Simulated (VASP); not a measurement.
Write the native input for VASP 6.6.1 that does the following.

```yaml
Task: relaxation of cell and atoms
Functional: PBE
Potentials_or_basis: VASP PAW PBE potentials, release 64 (Hf_pv, Ti_sv, N)
Cutoff: 600 eV
k_mesh: 8 × 8 × 8
Occupations: gaussian, width 0.1 eV
Spin: no spin polarisation
Dipole_correction: no
Further_INCAR_settings: ALGO = Normal; EDIFF = 1e-06; IBRION = 2; EDIFFG = -0.01; NSW = 100; ISIF = 3
```

The structure of Hf3TiN4 lies in POSCAR:

```
Hf3TiN4
1.0
    4.4904644000      0.0000000000      0.0000000000
    0.0000000000      4.4904644000      0.0000000000
    0.0000000000      0.0000000000      4.4904644000
Hf Ti N
3 1 4
Direct
    0.5000000000      0.0000000000      0.0000000000
    0.0000000000      0.0000000000      0.5000000000
    0.0000000000      0.5000000000      0.0000000000
    0.5000000000      0.5000000000      0.5000000000
    0.0000000000      0.5000000000      0.5000000000
    0.5000000000      0.5000000000      0.0000000000
    0.0000000000      0.0000000000      0.0000000000
    0.5000000000      0.0000000000      0.5000000000
```

The input as run:

INCAR

```
SYSTEM = Hf3TiN4
PREC     = Accurate       ! precision mode
ENCUT    = 600            ! plane-wave cutoff, eV
EDIFF    = 1E-6           ! SCF threshold, eV
ISMEAR   = 0              ! smearing method
SIGMA    = 0.1            ! smearing width, eV
LREAL    = .False.        ! projectors in reciprocal space
LASPH    = .True.         ! aspherical terms in the spheres
NELM     = 60             ! most SCF steps
ALGO     = Normal         ! electronic algorithm
ISIF     = 3              ! what is computed and relaxed
LWAVE    = .False.        ! write WAVECAR
LCHARG   = .False.        ! write CHGCAR
GGA      = PE             ! functional
IBRION   = 2              ! ionic algorithm
NSW      = 100            ! ionic steps
EDIFFG   = -0.01          ! ionic threshold
```

KPOINTS

```
Automatic mesh
0
Gamma
  8 8 8
  0 0 0
```

Potentials or basis: VASP PAW PBE potentials, release 64 (Hf_pv, Ti_sv, N).

Command:

```sh
$ cat potpaw_PBE.64/Hf_pv/POTCAR potpaw_PBE.64/Ti_sv/POTCAR potpaw_PBE.64/N/POTCAR > POTCAR
$ mpirun -np 1 vasp_std > vasp.out
```

Results of the run:

```json
{
  "Relaxed volume": "11.24 Å³/atom",
  "Relaxed cell": "a = 4.480 Å, b = 4.480 Å, c = 4.480 Å, α = 90.00°, β = 90.00°, γ = 90.00°",
  "Space group after relaxing (to 0.1 Å)": "Pm-3m (No. 221)",
  "Energy gained by relaxing": "0.5 meV/atom",
  "Ionic steps": "3",
  "Pressure after relaxing": "0.0 GPa",
  "Band gap on the k mesh": "zero (bands 31 and 32 overlap by 4.04 eV)"
}
```

Caveat: spin-orbit coupling is left out, which moves the levels of the heavy elements.

It took 11 min on 1 thread of AMD EPYC 7R13, on a shared host, peak memory 0.3 GiB.
